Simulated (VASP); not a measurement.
PbSe:

```
CELL_PARAMETERS angstrom
0.00000 3.42320 3.46189
3.42320 0.00000 3.46189
3.42320 3.42320 0.00000
ATOMIC_POSITIONS crystal
Pb 0.00000 0.00000 0.00000
Se 0.25000 0.25000 0.25000
```

This cell differs from its parent crystal: uniaxial z strain +1.1%.

Base run:

| Property | Result |
| --- | --- |
| Program | VASP 6.6.1 |
| Functional | r2SCAN |
| Potentials or basis | VASP PAW PBE potentials, release 64 (Pb_d, Se) |
| Cutoff | 550 eV |
| k mesh | 6 × 6 × 6 |
| Occupations | gaussian, width 0.01 eV |
| Spin | no spin polarisation |

Its results: band gap on the k mesh 0.92 eV (least direct gap 1.35 eV); pressure -0.4 GPa.

Q: The run is repeated on the same cell with these changes: functional from r2SCAN to PBE; cutoff from 550 eV to 500 eV; occupations from gaussian, width 0.01 eV to fermi-dirac, width 0.02 eV. What comes out?

A: Band gap on the k mesh 0.74 eV (least direct gap 1.15 eV); pressure 0.4 GPa.

Caveats: the structure was generated, so it needn't be the stable form of PbSe; spin-orbit coupling is left out, which moves the levels of the heavy elements; the PAW data sets were made with another functional, which shifts forces and pressure a little (at least some runs).

A k mesh can miss the band edges.

Wall time of the runs with 2 atoms in the input: PBE single point, 64 s; r2SCAN single point, 4.8 min. They ran on one MPI rank of Intel Xeon 8259CL. Launch command: `mpirun -np 1 vasp_std > vasp.out`. Each time covers all that its run computed. The hosts were shared, so the times are rough.
